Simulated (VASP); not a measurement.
# Cd4O3 (P-43m) in VASP: a series of runs

Runs on Cd4O3. Level: PBE. Tasks: single point.

All numbers are computed with VASP 6.6.1; they aren't measurements. Logs are shortened: lines on timing, memory, paths and dates and some standing lists are left out, and cuts for length are marked.

## Step 1: The cell of the first run

Symmetry: P-43m, No. 215, cubic system. Conventional cell: a = 4.926 Å, b = 4.926 Å, c = 4.926 Å, α = 90.00°, β = 90.00°, γ = 90.00°. Within 2.9 Å of Cd (site symmetry 3m) lie 3 O at 2.22 Å. O (site symmetry -42m) has 4 Cd at 2.22 Å within 2.9 Å.

## Step 2: Single point, PBE

Contents of INCAR:

```
PREC = Accurate
ENCUT = 600
EDIFF = 1E-6
ISMEAR = 0
SIGMA = 0.1
LREAL = False
LASPH = True
NELM = 120
ALGO = Normal
ISIF = 2
LWAVE = False
LCHARG = True
GGA = PE
LELF = True
LVHAR = True
NBANDS = 42
GGA_COMPAT = False
```

Contents of KPOINTS:

```
Automatic mesh
0
Gamma
  4 4 4
```

Contents of POSCAR:

```
Cd4O3
1.0
    4.9256629770      0.0000000000      0.0000000000
    0.0000000000      4.9256629770      0.0000000000
    0.0000000000      0.0000000000      4.9256629770
Cd O
4 3
Direct
    0.7231847506      0.2768152494      0.2768152494
    0.2768152494      0.7231847506      0.2768152494
    0.2768152494      0.2768152494      0.7231847506
    0.7231847506      0.7231847506      0.7231847506
    0.0000000000      0.0000000000      0.5000000000
    0.5000000000      0.0000000000      0.0000000000
    0.0000000000      0.5000000000      0.0000000000
```

Potentials or basis: VASP PAW PBE potentials, release 64 (Cd, O).

Command:

```bash
$ cat potpaw_PBE.64/Cd/POTCAR potpaw_PBE.64/O/POTCAR > POTCAR
$ mpirun -np 1 vasp_std > vasp.out
```

OUTCAR:

```text
PREC = Accurate
   ENCUT = 600
   EDIFF = 1E-6
   ISMEAR = 0
   LREAL = False
   LASPH = True
   NELM = 120
   ISIF = 2
   GGA = PE

 ion  position               nearest neighbor table
   1  0.723  0.277  0.277-   5 2.22   6 2.22   7 2.22   2 3.11   3 3.11   4 3.11   2 3.50   3 3.50
                             3 3.50   4 3.50   2 3.50   4 3.50
   2  0.277  0.723  0.277-   5 2.22   6 2.22   7 2.22   1 3.11   3 3.11   4 3.11   1 3.50   3 3.50
                             3 3.50   4 3.50   1 3.50   4 3.50
   3  0.277  0.277  0.723-   5 2.22   6 2.22   7 2.22   1 3.11   2 3.11   4 3.11   1 3.50   2 3.50
                             2 3.50   4 3.50   1 3.50   4 3.50
   4  0.723  0.723  0.723-   5 2.22   6 2.22   7 2.22   1 3.11   2 3.11   3 3.11   2 3.50   3 3.50
                             1 3.50   3 3.50   1 3.50   2 3.50
   5  0.000  0.000  0.500-   1 2.22   2 2.22   3 2.22   4 2.22
   6  0.500  0.000  0.000-   1 2.22   2 2.22   3 2.22   4 2.22
   7  0.000  0.500  0.000-   1 2.22   2 2.22   3 2.22   4 2.22

  LATTYP: Found a simple cubic cell.
 ALAT       =     4.9256629770

  Lattice vectors:

 A1 = (   4.9256629770,   0.0000000000,   0.0000000000)
 A2 = (   0.0000000000,   4.9256629770,   0.0000000000)
 A3 = (   0.0000000000,   0.0000000000,   4.9256629770)

Analysis of symmetry for initial positions (statically):
=====================================================================
 Subroutine PRICEL returns:
 Original cell was already a primitive cell.

 Routine SETGRP: Setting up the symmetry group for a
 simple cubic supercell.

 Subroutine GETGRP returns: Found 24 space group operations
 (whereof 24 operations were pure point group operations)
 out of a pool of 48 trial point group operations.

The static configuration has the point symmetry T_d .

Analysis of symmetry for dynamics (positions and initial velocities):
=====================================================================
 Subroutine PRICEL returns:
 Original cell was already a primitive cell.

 Routine SETGRP: Setting up the symmetry group for a
 simple cubic supercell.

 Subroutine GETGRP returns: Found 24 space group operations
 (whereof 24 operations were pure point group operations)
 out of a pool of 48 trial point group operations.

The dynamic configuration has the point symmetry T_d .

 Subroutine INISYM returns: Found 24 space group operations
 (whereof 24 operations are pure point group operations),
 and found     1 'primitive' translations

[... 92 lines left out ...]
   NSW    =      0    number of steps for IOM
   IBRION =     -1    ionic relax: 0-MD 1-quasi-New 2-CG
   NFREE  =      0    steps in history (QN), initial steepest desc. (CG)
   ISIF   =      2    stress and relaxation
   ISYM   =      2    0-nonsym 1-usesym 2-fastsym
   POTIM  = 0.5000    time-step for ionic-motion
   TEBEG  =    0.0;   TEEND  =   0.0 temperature during run
   PSTRESS=    0.0 pullay stress
   NELECT =      66.0000    total number of electrons
   NUPDOWN=      -1.0000    fix difference up-down
   EMIN   =  10.00;   EMAX   =-10.00  energy-range for DOS
   EFERMI =   0.00;   METHOD = LEGACY
   ISMEAR =     0;   SIGMA  =   0.10  broadening in eV -4-tet -1-fermi 0-gaus
   EFERMI_NEDOS =   21; number of points for ismear=-14 and -15
   IALGO  =     38    algorithm
   IMIX   =      4    mixing-type and parameters
     AMIX     =   0.40;   BMIX     =  1.00
     AMIX_MAG =   1.60;   BMIX_MAG =  1.00
  volume/ion in A,a.u.               =      17.07       115.21
  Fermi-wavevector in a.u.,A,eV,Ry     =   1.343151  2.538187 24.545647  1.804054
  Thomas-Fermi vector in A             =   2.471248
   LORBIT       =      0    0 simple, 1 ext, 2 COOP (PROOUT), +10 PAW based schemes
   GGA     = PE    functional components
   LHFCALC =     F    Hartree Fock is set to
   AEXX    =    0.0000 exact exchange contribution
   IVDW    =     0    specifies the selected vdW correction
   LEPSILON=     F    determine dielectric tensor
   LRPA    =     F    only Hartree local field effects (RPA)
 non-spin polarized calculation
 Gauss-broadening in eV      SIGMA  =   0.10
  energy-cutoff  :      600.00
  volume of cell :      119.51
 maximum number of plane-waves:      4032
 NGX is ok and might be reduce to    40

 number of electron      65.9999996 magnetization

 Free energy of the ion-electron system (eV)
  ---------------------------------------------------
  ext. energy  EPLUGINS =         0.00000000
  ---------------------------------------------------
  free energy    TOTEN  =       -23.55016994 eV

  energy without entropy =      -23.55005153  energy(sigma->0) =      -23.55011074

 E-fermi :   1.1894     XC(G=0): -10.3748

 val. band max:        0.9616744009   @ k =   0.5000   0.2500   0.0000
 cond. band min:       1.3860130309   @ k =   0.5000   0.0000   0.0000
 fundamental gap:      0.4243386300
 Fermi energy:         1.1893736655

 k-point     1 :       0.0000    0.0000    0.0000
  band No.  band energies     occupation
      1     -16.0719      2.00000
      2     -15.7516      2.00000
      3     -15.7516      2.00000
      4      -6.7817      2.00000
      5      -6.7817      2.00000
      6      -6.7817      2.00000
[... 439 lines left out ...]
     41      12.3352      0.00000
     42      12.3352      0.00000

------------------------ aborting loop because EDIFF is reached ----------------------------------------

  FORCE on cell =-STRESS in cart. coord.  units (eV):
  Direction    XX          YY          ZZ          XY          YZ          ZX
  --------------------------------------------------------------------------------------
  -------------------------------------------------------------------------------------
  Total        0.6662867      0.6662867      0.6662867      0.0000000      0.0000000     -0.0000000
  in kB        8.9325951      8.9325951      8.9325951      0.0000000      0.0000000     -0.0000000
  external PRESSURE =       8.9325951 kB  Pullay stress =       0.0000000 kB

 VOLUME and BASIS-vectors are now :
 -----------------------------------------------------------------------------
  energy-cutoff  :      600.00
  volume of cell :      119.51
      direct lattice vectors                 reciprocal lattice vectors
     4.925662977  0.000000000  0.000000000     0.203018356  0.000000000  0.000000000
     0.000000000  4.925662977  0.000000000     0.000000000  0.203018356  0.000000000
     0.000000000  0.000000000  4.925662977     0.000000000  0.000000000  0.203018356

 POSITION                                       TOTAL-FORCE (eV/Angst)
 -----------------------------------------------------------------------------------
      3.56216      1.36350      1.36350        -0.048401      0.048401      0.048401
      1.36350      3.56216      1.36350         0.048401     -0.048401      0.048401
      1.36350      1.36350      3.56216         0.048401      0.048401     -0.048401
      3.56216      3.56216      3.56216        -0.048401     -0.048401     -0.048401
      0.00000      0.00000      2.46283        -0.000000      0.000000      0.000000
      2.46283      0.00000      0.00000        -0.000000      0.000000      0.000000
      0.00000      2.46283      0.00000        -0.000000      0.000000      0.000000
 -----------------------------------------------------------------------------------
    total drift:                                0.000000      0.000000      0.000000

  FREE ENERGIE OF THE ION-ELECTRON SYSTEM (eV)
  ---------------------------------------------------
  free  energy   TOTEN  =       -23.5501699430 eV

  energy  without entropy=      -23.5500515331  energy(sigma->0) =      -23.55011074
```

OSZICAR:

```text
N       E                     dE             d eps       ncg     rms          rms(c)
DAV:   1     0.624786178712E+03    0.62479E+03   -0.38285E+04   840   0.176E+03
DAV:   2     0.151492989983E+02   -0.60964E+03   -0.58135E+03   868   0.448E+02
DAV:   3    -0.300352452552E+02   -0.45185E+02   -0.44523E+02   968   0.123E+02
DAV:   4    -0.306568914509E+02   -0.62165E+00   -0.62072E+00   904   0.141E+01
DAV:   5    -0.306604461085E+02   -0.35547E-02   -0.35536E-02   964   0.976E-01    0.190E+01
DAV:   6    -0.237858622983E+02    0.68746E+01   -0.29269E+01  1308   0.551E+01    0.146E+01
DAV:   7    -0.236479929078E+02    0.13787E+00   -0.43478E+00   862   0.141E+01    0.801E+00
DAV:   8    -0.235994666391E+02    0.48526E-01   -0.10892E+00   874   0.522E+00    0.185E+00
DAV:   9    -0.235493403211E+02    0.50126E-01   -0.14302E-01  1234   0.237E+00    0.364E-01
DAV:  10    -0.235502464348E+02   -0.90611E-03   -0.18274E-02   874   0.894E-01    0.188E-01
DAV:  11    -0.235502933659E+02   -0.46931E-04   -0.42094E-03   956   0.374E-01    0.148E-01
DAV:  12    -0.235501741527E+02    0.11921E-03   -0.43867E-04   888   0.141E-01    0.407E-02
DAV:  13    -0.235501704486E+02    0.37041E-05   -0.17805E-04   922   0.666E-02    0.103E-02
DAV:  14    -0.235501697887E+02    0.65992E-06   -0.11853E-05   932   0.251E-02    0.314E-03
DAV:  15    -0.235501699430E+02   -0.15429E-06   -0.12036E-06   612   0.534E-03
   1 F= -.23550170E+02 E0= -.23550111E+02  d E =-.118410E-03
```

Wall time 41 s (1 thread of Intel Xeon 8481C, shared host); peak memory 0.26 GiB.

What came out:

```
Free energy            : -23.5502 eV
Pressure               : 0.9 GPa
Largest force          : 0.084 eV/Å
Band gap on the k mesh : 0.42 eV (least direct gap 0.52 eV)
```

Forces on the atoms (eV/Å):
```
Cd  -0.048  0.048  0.048
Cd   0.048 -0.048  0.048
Cd   0.048  0.048 -0.048
Cd  -0.048 -0.048 -0.048
O    0.000  0.000  0.000
O    0.000  0.000  0.000
O    0.000  0.000  0.000
```

Levels at points of the mesh, in eV from the valence-band top:
```tsv
k point	band 30	band 31	band 32	band 33	band 34	band 35	band 36	band 37
(0.00, 0.00, 0.00)	-1.89	-1.00	-1.00	-1.00	3.67	3.89	3.89	5.01
(0.50, 0.00, 0.00)	-1.77	-1.01	-1.01	-0.10	0.42	4.57	4.57	5.83
(0.50, 0.50, 0.00)	-1.81	-1.08	-0.76	-0.03	2.39	2.39	4.00	5.08
(0.50, 0.50, 0.50)	-0.97	-0.97	-0.85	-0.85	3.76	3.76	3.76	4.52
```

## Step 3: Single point, PBE

This run uses another cell than the first one, of 17.30 Å³/atom.

Contents of INCAR:

```
SYSTEM = Cd4O3
PREC = Accurate
ENCUT = 600
EDIFF = 1E-6
ISMEAR = 0
SIGMA = 0.2
LREAL = .False.
LASPH = .True.
NELM = 120
ALGO = Normal
ISIF = 2
LWAVE = .False.
LCHARG = .False.
GGA = PE
NBANDS = 42
GGA_COMPAT = .False.
```

Contents of KPOINTS:

```
regular mesh
0
Gamma
  3 3 3
  0 0 0
```

Contents of POSCAR:

```
Cd4O3
1.0
    4.9470253996      0.0000000000      0.0000000000
    0.0000000000      4.9470253996      0.0000000000
    0.0000000000      0.0000000000      4.9470253996
Cd O
4 3
Direct
    0.7251417130      0.2748582870      0.2748582870
    0.2748582870      0.7251417130      0.2748582870
    0.2748582870      0.2748582870      0.7251417130
    0.7251417130      0.7251417130      0.7251417130
    0.0000000000      0.0000000000      0.5000000000
    0.5000000000      0.0000000000      0.0000000000
    0.0000000000      0.5000000000      0.0000000000
```

Potentials or basis: VASP PAW PBE potentials, release 64 (Cd, O).

Command:

```bash
$ cat potpaw_PBE.64/Cd/POTCAR potpaw_PBE.64/O/POTCAR > POTCAR
$ mpirun -np 1 vasp_std > vasp.out
```

OUTCAR:

```text
SYSTEM = Cd4O3
   PREC = Accurate
   ENCUT = 600
   EDIFF = 1E-6
   ISMEAR = 0
   LREAL = .False.
   LASPH = .True.
   NELM = 120
   ISIF = 2
   GGA = PE

 ion  position               nearest neighbor table
   1  0.725  0.275  0.275-   5 2.22   6 2.22   7 2.22   2 3.15   3 3.15   4 3.15   2 3.52   3 3.52
                             3 3.52   4 3.52   2 3.52   4 3.52
   2  0.275  0.725  0.275-   5 2.22   6 2.22   7 2.22   1 3.15   3 3.15   4 3.15   1 3.52   3 3.52
                             3 3.52   4 3.52   1 3.52   4 3.52
   3  0.275  0.275  0.725-   5 2.22   6 2.22   7 2.22   1 3.15   2 3.15   4 3.15   1 3.52   2 3.52
                             2 3.52   4 3.52   1 3.52   4 3.52
   4  0.725  0.725  0.725-   5 2.22   6 2.22   7 2.22   1 3.15   2 3.15   3 3.15   2 3.52   3 3.52
                             1 3.52   3 3.52   1 3.52   2 3.52
   5  0.000  0.000  0.500-   1 2.22   2 2.22   3 2.22   4 2.22
   6  0.500  0.000  0.000-   1 2.22   2 2.22   3 2.22   4 2.22
   7  0.000  0.500  0.000-   1 2.22   2 2.22   3 2.22   4 2.22

  LATTYP: Found a simple cubic cell.
 ALAT       =     4.9470253996

  Lattice vectors:

 A1 = (   4.9470253996,   0.0000000000,   0.0000000000)
 A2 = (   0.0000000000,   4.9470253996,   0.0000000000)
 A3 = (   0.0000000000,   0.0000000000,   4.9470253996)

Analysis of symmetry for initial positions (statically):
=====================================================================
 Subroutine PRICEL returns:
 Original cell was already a primitive cell.

 Routine SETGRP: Setting up the symmetry group for a
 simple cubic supercell.

 Subroutine GETGRP returns: Found 24 space group operations
 (whereof 24 operations were pure point group operations)
 out of a pool of 48 trial point group operations.

The static configuration has the point symmetry T_d .

Analysis of symmetry for dynamics (positions and initial velocities):
=====================================================================
 Subroutine PRICEL returns:
 Original cell was already a primitive cell.

 Routine SETGRP: Setting up the symmetry group for a
 simple cubic supercell.
[... 119 lines left out ...]
   GGA     = PE    functional components
   LHFCALC =     F    Hartree Fock is set to
   AEXX    =    0.0000 exact exchange contribution
   IVDW    =     0    specifies the selected vdW correction
   LEPSILON=     F    determine dielectric tensor
   LRPA    =     F    only Hartree local field effects (RPA)
 non-spin polarized calculation
 Gauss-broadening in eV      SIGMA  =   0.20
  energy-cutoff  :      600.00
  volume of cell :      121.07
 maximum number of plane-waves:      4052
 NGX is ok and might be reduce to    40

 number of electron      66.0000019 magnetization

 Free energy of the ion-electron system (eV)
  ---------------------------------------------------
  ext. energy  EPLUGINS =         0.00000000
  ---------------------------------------------------
  free energy    TOTEN  =       -23.59844879 eV

  energy without entropy =      -23.59844874  energy(sigma->0) =      -23.59844877

 E-fermi :   1.5431     XC(G=0): -10.3082

 val. band max:        0.7811133091   @ k =   0.3333   0.3333   0.0000
 cond. band min:       2.2872978077   @ k =   0.3333   0.0000   0.0000
 fundamental gap:      1.5061844986
 Fermi energy:         1.5431199957

 k-point     1 :       0.0000    0.0000    0.0000
  band No.  band energies     occupation
      1     -16.1354      2.00000
      2     -15.8251      2.00000
      3     -15.8251      2.00000
      4      -6.8159      2.00000
      5      -6.8159      2.00000
      6      -6.8159      2.00000
[... 169 lines left out ...]
     41      10.0583      0.00000
     42      10.0583      0.00000

------------------------ aborting loop because EDIFF is reached ----------------------------------------

  FORCE on cell =-STRESS in cart. coord.  units (eV):
  Direction    XX          YY          ZZ          XY          YZ          ZX
  --------------------------------------------------------------------------------------
  -------------------------------------------------------------------------------------
  Total        0.2345509      0.2345509      0.2345509      0.0000000     -0.0000000     -0.0000000
  in kB        3.1039536      3.1039536      3.1039536      0.0000000     -0.0000000     -0.0000000
  external PRESSURE =       3.1039536 kB  Pullay stress =       0.0000000 kB

 VOLUME and BASIS-vectors are now :
 -----------------------------------------------------------------------------
  energy-cutoff  :      600.00
  volume of cell :      121.07
      direct lattice vectors                 reciprocal lattice vectors
     4.947025400  0.000000000  0.000000000     0.202141675  0.000000000  0.000000000
     0.000000000  4.947025400  0.000000000     0.000000000  0.202141675  0.000000000
     0.000000000  0.000000000  4.947025400     0.000000000  0.000000000  0.202141675

 POSITION                                       TOTAL-FORCE (eV/Angst)
 -----------------------------------------------------------------------------------
      3.58729      1.35973      1.35973        -0.058280      0.058280      0.058280
      1.35973      3.58729      1.35973         0.058280     -0.058280      0.058280
      1.35973      1.35973      3.58729         0.058280      0.058280     -0.058280
      3.58729      3.58729      3.58729        -0.058280     -0.058280     -0.058280
      0.00000      0.00000      2.47351         0.000000     -0.000000     -0.000000
      2.47351      0.00000      0.00000         0.000000     -0.000000      0.000000
      0.00000      2.47351      0.00000         0.000000     -0.000000      0.000000
 -----------------------------------------------------------------------------------
    total drift:                                0.000000      0.000000      0.000000

  FREE ENERGIE OF THE ION-ELECTRON SYSTEM (eV)
  ---------------------------------------------------
  free  energy   TOTEN  =       -23.5984487897 eV

  energy  without entropy=      -23.5984487404  energy(sigma->0) =      -23.59844877
```

Wall time 24 s (1 thread of Intel Xeon (Emerald Rapids), shared host); peak memory 0.24 GiB.

Results:

- Free energy: -23.5984 eV
- Pressure: 0.3 GPa
- Largest force: 0.101 eV/Å
- Band gap on the k mesh: 1.51 eV (least direct gap 2.13 eV)

Forces on the atoms (eV/Å):
```
Cd  -0.058  0.058  0.058
Cd   0.058 -0.058  0.058
Cd   0.058  0.058 -0.058
Cd  -0.058 -0.058 -0.058
O    0.000  0.000  0.000
O    0.000  0.000  0.000
O    0.000  0.000  0.000
```

Caveat: the k points lie up to 0.42 Å⁻¹ apart; an odd mesh through Γ misses points on the zone boundary, where band edges can lie.
